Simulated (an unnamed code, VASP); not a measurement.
## Y2WC6: VASP beside the unnamed code

```
Y W C
1.0
     0.00000    4.35117    4.35117
     4.35117    0.00000    4.35117
     4.35117    4.35117    0.00000
Y W C
2 1 6
Direct
  0.25000 0.25000 0.25000
  0.75000 0.75000 0.75000
  0.50000 0.50000 0.50000
  0.50000 0.00000 0.00000
  0.00000 0.50000 0.50000
  0.00000 0.50000 0.00000
  0.50000 0.00000 0.50000
  0.00000 0.00000 0.50000
  0.50000 0.50000 0.00000
```

Alike in both runs: functional PBE; k mesh 4 × 4 × 4; occupations gaussian, width 0.1 eV; no spin polarisation.

The unnamed code relaxed the structure, and its values are those at the end. VASP's run is a single point on that final structure, the one shown.

```csv
,VASP,unnamed code
version,VASP 6.6.1,unnamed code
potentials or method,"VASP PAW PBE potentials, release 64 (Y_sv, W_sv, C)","scalar-relativistic, plane waves, PAW"
plane-wave cutoff (eV),520,420
valence electrons in the cell,60,60
```

```tsv
	VASP	unnamed code	unnamed code less VASP
gap on the k mesh at the Fermi level (eV)	none	none	-
pressure (GPa)	0.2	0.3	+0.09
```

A gap of «none» marks a metal or a gap that the smearing closes.

Spin-orbit coupling is off throughout.

Run times:

- unnamed code: 17 s of wall time on 1 thread of an Arm Neoverse V2, started by `dft run input.yaml --threads 1 --pin off --max-ram 2048MiB --backend cpu --events-out ev --progress --plain --runs-dir out`.

Each run was timed once on a host shared with other jobs, which can slow it. The unnamed code's time covers its whole relaxation, of 7 steps. The unnamed code was a development build. These times show the scale of the cost.
